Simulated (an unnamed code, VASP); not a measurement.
## AlH: VASP beside the unnamed code

```
CELL_PARAMETERS angstrom
1.39700 -5.33639 0.00000
1.39700 5.33639 0.00000
0.00000 0.00000 2.73523
ATOMIC_POSITIONS crystal
Al 0.35078 0.64922 0.25000
Al 0.64922 0.35078 0.75000
H 0.08569 0.91431 0.25000
H 0.91431 0.08569 0.75000
```

Alike in both runs: task relaxation of cell and atoms; functional PBE; k mesh 18 × 18 × 18; occupations gaussian, width 0.1 eV; no spin polarisation.

|  | VASP | unnamed code |
| --- | --- | --- |
| version | VASP 6.6.1 | unnamed code |
| potentials or method | VASP PAW PBE potentials, release 64 (Al, H) | scalar-relativistic, plane waves, PAW |
| plane-wave cutoff (eV) | 600 | 420 |
| valence electrons in the cell | 8 | 8 |

The unnamed code gave:

```
gap on the k mesh at the Fermi level, each at its own relaxed structure (eV)  : none
relaxed volume (Å³/atom)                                                      : 10.20
relaxed length of the cell vector where the two differ most in proportion (Å) : 5.538
```

Which values does VASP return?

gap on the k mesh at the Fermi level, each at its own relaxed structure (eV): none; relaxed volume (Å³/atom): 10.20; relaxed length of the cell vector where the two differ most in proportion (Å): 5.546.

A gap of «none» marks a metal or a gap that the smearing closes.

Run times:

|  | VASP | unnamed code |
| --- | --- | --- |
| wall time | not given | 123 s |
| run on | 1 core | 1 thread |
| processor | Intel Xeon 8259CL | Arm Neoverse V2 |
| launch command | `mpirun -np 1 vasp_std > vasp.out` | `dft run input.yaml --threads 1 --pin off --max-ram 2560MiB --backend cpu --events-out ev --progress --plain --runs-dir out` |

Each run was timed once on a shared host, so it is rough. The unnamed code's time covers its whole relaxation, of 7 steps. The unnamed code was a development build. These times show the scale of the cost.
